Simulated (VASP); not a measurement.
A run of VASP 6.6.1 is set up as follows.

The input INCAR:

```
SYSTEM = MnO2
  PREC = Accurate
  ENCUT = 700
  EDIFF = 1E-6
  ISMEAR = -1
  SIGMA = 0.1
  LREAL = .FALSE.
  LASPH = .TRUE.
  NELM = 200
  ALGO = Normal
  ISIF = 2
  LWAVE = .FALSE.
  LCHARG = .FALSE.
  ISPIN = 2
  MAGMOM = 4.5 4.5 0 0 0 0
  LORBIT = 11
  LMAXMIX = 4
  LDAU = .TRUE.
  LDAUTYPE = 2
  LDAUL = 2 -1
  LDAUU = 6.7 0
  LDAUJ = 0 0
  LDAUPRINT = 1
  GGA = PE
  NBANDS = 40
  GGA_COMPAT = .FALSE.
```

KPOINTS

```
regular mesh
0
G
  4 4 7
  0 0 0
```

File POSCAR:

```
MnO2
1.0
    4.3950000000      0.0000000000      0.0000000000
    0.0000000000      4.3950000000      0.0000000000
    0.0000000000      0.0000000000      2.8600000000
Mn O
2 4
Direct
    0.0000000000      0.0000000000      0.0000000000
    0.5000000000      0.5000000000      0.5000000000
    0.3030000000      0.3030000000      0.0000000000
    0.1970000000      0.8030000000      0.5000000000
    0.6970000000      0.6970000000      0.0000000000
    0.8030000000      0.1970000000      0.5000000000
```

Potentials or basis: VASP PAW PBE potentials, release 64 (Mn_sv, O).

The run is started by

```console
$ cat potpaw_PBE.64/Mn_sv/POTCAR potpaw_PBE.64/O/POTCAR > POTCAR
$ mpirun -np 1 vasp_std > vasp.out
```

(1) Predict the largest force.

(2) Predict the pressure.

Results:

(1) 0.185 eV/Å.

(2) 14.7 GPa.

Caveat: the stress differs along the axes, from 13 to 18 GPa; the run started ferromagnetic, and an antiferromagnetic order may lie lower in energy.

The PBE+U single point behind this (6 atoms in its input) took 3.9 min of wall time on one MPI rank of Intel Xeon Platinum 8259CL (Skylake/Cascade Lake). The host was shared with other jobs.
